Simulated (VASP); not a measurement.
# ZnInGaO4 (R3m) in VASP: single point with PBE

Aim: the single point of ZnInGaO4 with PBE.

Everything below comes from runs of VASP 6.6.1. Logs are shortened: lines on timing, memory, paths and dates and some standing lists are left out, and cuts for length are marked.

## 1. The cell of the first run

It takes space group R3m (No. 160, trigonal). Conventional cell: a = 3.158 Å, b = 3.158 Å, c = 29.490 Å, α = 90.00°, β = 90.00°, γ = 120.00°. Zn (site symmetry 3m) has 4 O at 1.93 to 2.26 Å within 2.6 Å. In (site symmetry 3m) has 6 O at 2.19 to 2.20 Å within 2.9 Å. Within 2.4 Å of Ga (site symmetry 3m) lie 4 O at 1.84 to 1.99 Å. Within 2.9 Å of O (site symmetry 3m) lie 3 In at 2.19 Å and 1 Zn at 2.26 Å. Within 2.9 Å of O (site symmetry 3m) lie 3 In at 2.20 Å and 1 Ga at 2.50 Å and 3 O at 2.90 Å. O (site symmetry 3m) has 3 Ga at 1.84 Å within 2.4 Å. O (site symmetry 3m) has 3 Zn at 1.93 Å and 1 Ga at 1.99 Å within 2.6 Å.

## 2. Single point, PBE

The input, INCAR:

```
ALGO = Normal
EDIFF = 1E-6
ENCUT = 520
GGA = PE
ISIF = 2
ISMEAR = 0
LASPH = True
LCHARG = False
LREAL = False
LWAVE = False
NBANDS = 40
NELM = 60
PREC = Accurate
SIGMA = 0.05
```

The input, KPOINTS:

```
k-points
0
Gamma
  9 9 9
```

The input, POSCAR:

```
ZnInGaO4
1.0
    1.5789325161      0.9115971132      9.8299075346
   -1.5789325161      0.9115971132      9.8299075346
    0.0000000000     -1.8231942264      9.8299075346
Zn In Ga O
1 1 1 4
Direct
    0.2188097768      0.2188097768      0.2188097768
    0.0030792351      0.0030792351      0.0030792351
    0.7959681347      0.7959681347      0.7959681347
    0.2952832344      0.2952832344      0.2952832344
    0.7112334344      0.7112334344      0.7112334344
    0.1210293613      0.1210293613      0.1210293613
    0.8635200593      0.8635200593      0.8635200593
```

Potentials or basis: VASP PAW PBE potentials, release 64 (Zn, In_d, Ga_d, O).

On the command line:

```
$ cat potpaw_PBE.64/Zn/POTCAR potpaw_PBE.64/In_d/POTCAR potpaw_PBE.64/Ga_d/POTCAR potpaw_PBE.64/O/POTCAR > POTCAR
$ mpirun -np 1 vasp_std > vasp.out
```

OUTCAR:

```text
EDIFF = 1E-6
   ENCUT = 520
   GGA = PE
   ISIF = 2
   ISMEAR = 0
   LASPH = True
   LREAL = False
   NELM = 60
   PREC = Accurate

 ion  position               nearest neighbor table
   1  0.219  0.219  0.219-   7 1.93   7 1.93   7 1.93   4 2.26
   2  0.003  0.003  0.003-   4 2.19   4 2.19   4 2.19   5 2.20   5 2.20   5 2.20
   3  0.796  0.796  0.796-   6 1.84   6 1.84   6 1.84   7 1.99
   4  0.295  0.295  0.295-   2 2.19   2 2.19   2 2.19   1 2.26
   5  0.711  0.711  0.711-   2 2.20   2 2.20   2 2.20
   6  0.121  0.121  0.121-   3 1.84   3 1.84   3 1.84
   7  0.864  0.864  0.864-   1 1.93   1 1.93   1 1.93   3 1.99

  LATTYP: Found a trigonal (rhomboedric) cell.
 ALAT       =     9.9975556676
 COS(alpha) =     0.9501150581

  Lattice vectors:

 A1 = (   1.5789325161,   0.9115971132,   9.8299075346)
 A2 = (  -1.5789325161,   0.9115971132,   9.8299075346)
 A3 = (   0.0000000000,  -1.8231942264,   9.8299075346)

Analysis of symmetry for initial positions (statically):
=====================================================================
 Subroutine PRICEL returns:
 Original cell was already a primitive cell.

 Routine SETGRP: Setting up the symmetry group for a
 trigonal (rhombohedral) supercell.

 Subroutine GETGRP returns: Found  6 space group operations
 (whereof  6 operations were pure point group operations)
 out of a pool of 12 trial point group operations.

The static configuration has the point symmetry C_3v.

Analysis of symmetry for dynamics (positions and initial velocities):
=====================================================================
 Subroutine PRICEL returns:
 Original cell was already a primitive cell.

 Routine SETGRP: Setting up the symmetry group for a
 trigonal (rhombohedral) supercell.

 Subroutine GETGRP returns: Found  6 space group operations
 (whereof  6 operations were pure point group operations)
 out of a pool of 12 trial point group operations.

The dynamic configuration has the point symmetry C_3v.

 Subroutine INISYM returns: Found  6 space group operations
 (whereof  6 operations are pure point group operations),
 and found     1 'primitive' translations

----------------------------------------------------------------------------------------

                                     Primitive cell

[... 101 lines left out ...]
   LREAL  =      F    real-space projection
   EDIFFG = 0.1E-04   stopping-criterion for IOM
   NSW    =      0    number of steps for IOM
   IBRION =     -1    ionic relax: 0-MD 1-quasi-New 2-CG
   NFREE  =      0    steps in history (QN), initial steepest desc. (CG)
   ISIF   =      2    stress and relaxation
   ISYM   =      2    0-nonsym 1-usesym 2-fastsym
   POTIM  = 0.5000    time-step for ionic-motion
   TEBEG  =    0.0;   TEEND  =   0.0 temperature during run
   PSTRESS=    0.0 pullay stress
   NELECT =      62.0000    total number of electrons
   NUPDOWN=      -1.0000    fix difference up-down
   EMIN   =  10.00;   EMAX   =-10.00  energy-range for DOS
   EFERMI =   0.00;   METHOD = LEGACY
   ISMEAR =     0;   SIGMA  =   0.05  broadening in eV -4-tet -1-fermi 0-gaus
   EFERMI_NEDOS =   21; number of points for ismear=-14 and -15
   IALGO  =     38    algorithm
   IMIX   =      4    mixing-type and parameters
     AMIX     =   0.40;   BMIX     =  1.00
     AMIX_MAG =   1.60;   BMIX_MAG =  1.00
  volume/ion in A,a.u.               =      12.13        81.84
  Fermi-wavevector in a.u.,A,eV,Ry     =   1.474290  2.786005 29.572695  2.173532
  Thomas-Fermi vector in A             =   2.589080
   LORBIT       =      0    0 simple, 1 ext, 2 COOP (PROOUT), +10 PAW based schemes
   GGA     = PE    functional components
   LHFCALC =     F    Hartree Fock is set to
   AEXX    =    0.0000 exact exchange contribution
   IVDW    =     0    specifies the selected vdW correction
   LEPSILON=     F    determine dielectric tensor
   LRPA    =     F    only Hartree local field effects (RPA)
 non-spin polarized calculation
 Gauss-broadening in eV      SIGMA  =   0.05
  energy-cutoff  :      520.00
  volume of cell :       84.89
 maximum number of plane-waves:      2305
 NGX is ok and might be reduce to    80

 number of electron      61.9999999 magnetization

 Free energy of the ion-electron system (eV)
  ---------------------------------------------------
  ext. energy  EPLUGINS =         0.00000000
  ---------------------------------------------------
  free energy    TOTEN  =       -36.43355841 eV

  energy without entropy =      -36.43278879  energy(sigma->0) =      -36.43317360

 E-fermi :   4.5926     XC(G=0): -11.0233

 val. band max:        4.5853234421   @ k =   0.2222   0.2222   0.2222
 cond. band min:       4.9039823521   @ k =   0.3333   0.3333   0.3333
 fundamental gap:      0.3186589100
 Fermi energy:         4.5925764471

 k-point     1 :       0.0000    0.0000    0.0000
  band No.  band energies     occupation
      1     -16.8294      2.00000
      2     -15.3647      2.00000
      3     -12.9058      2.00000
      4     -11.8026      2.00000
      5     -11.1638      2.00000
      6     -11.1638      2.00000
[... 1021 lines left out ...]
     39      14.1137      0.00000
     40      15.1409      0.00000

 [... further k-points ...]

------------------------ aborting loop because EDIFF is reached ----------------------------------------

  FORCE on cell =-STRESS in cart. coord.  units (eV):
  Direction    XX          YY          ZZ          XY          YZ          ZX
  --------------------------------------------------------------------------------------
  -------------------------------------------------------------------------------------
  Total        9.4082084      9.4082084     -7.4842121      0.0000000      0.0000000      0.0000000
  in kB      177.5621179    177.5621179   -141.2503315      0.0000000      0.0000000      0.0000000
  external PRESSURE =      71.2913014 kB  Pullay stress =       0.0000000 kB

 VOLUME and BASIS-vectors are now :
 -----------------------------------------------------------------------------
  energy-cutoff  :      520.00
  volume of cell :       84.89
      direct lattice vectors                 reciprocal lattice vectors
     1.578932516  0.911597113  9.829907535     0.316669645  0.182829305  0.033910119
    -1.578932516  0.911597113  9.829907535    -0.316669645  0.182829305  0.033910119
     0.000000000 -1.823194226  9.829907535     0.000000000 -0.365658610  0.033910119

 POSITION                                       TOTAL-FORCE (eV/Angst)
 -----------------------------------------------------------------------------------
      0.00000      0.00000      6.45264         0.000000     -0.000000      2.696100
      0.00000      0.00000      0.09081         0.000000      0.000000      0.733820
      0.00000      0.00000     23.47288         0.000000      0.000000     -1.628629
      0.00000      0.00000      8.70782         0.000000     -0.000000     -1.516784
      0.00000      0.00000     20.97408         0.000000      0.000000      0.189311
      0.00000      0.00000      3.56912         0.000000      0.000000      0.428956
      0.00000      0.00000     25.46497         0.000000     -0.000000     -0.902773
 -----------------------------------------------------------------------------------
    total drift:                               -0.000000      0.000000     -0.000824

  FREE ENERGIE OF THE ION-ELECTRON SYSTEM (eV)
  ---------------------------------------------------
  free  energy   TOTEN  =       -36.4335584092 eV

  energy  without entropy=      -36.4327887863  energy(sigma->0) =      -36.43317360
```

It took 81 min on 1 thread of AMD EPYC 7R13 (Zen 3), shared host; peak memory 1.1 GiB.

What came out:

```
Free energy            : -36.4336 eV
Pressure               : 7.1 GPa
Largest force          : 2.696 eV/Å
Band gap on the k mesh : zero (filled and empty bands touch)
```

Forces in eV/Å, atoms in the order of the input:
```
Zn   0.000  0.000  2.696
In   0.000  0.000  0.734
Ga   0.000  0.000 -1.629
O    0.000  0.000 -1.517
O    0.000  0.000  0.189
O    0.000  0.000  0.429
O    0.000  0.000 -0.903
```

Caveat: the stress differs along the axes, from -14 to 18 GPa; semilocal functionals underestimate gaps, and a narrow one can read as zero; spin-orbit coupling is left out, which moves the levels of the heavy elements; forces of over 1 eV/Å act on the atoms, so gaps and moduli don't describe the material at rest.

The gap in the log of VASP goes by the Fermi energy; the results here count the filled bands.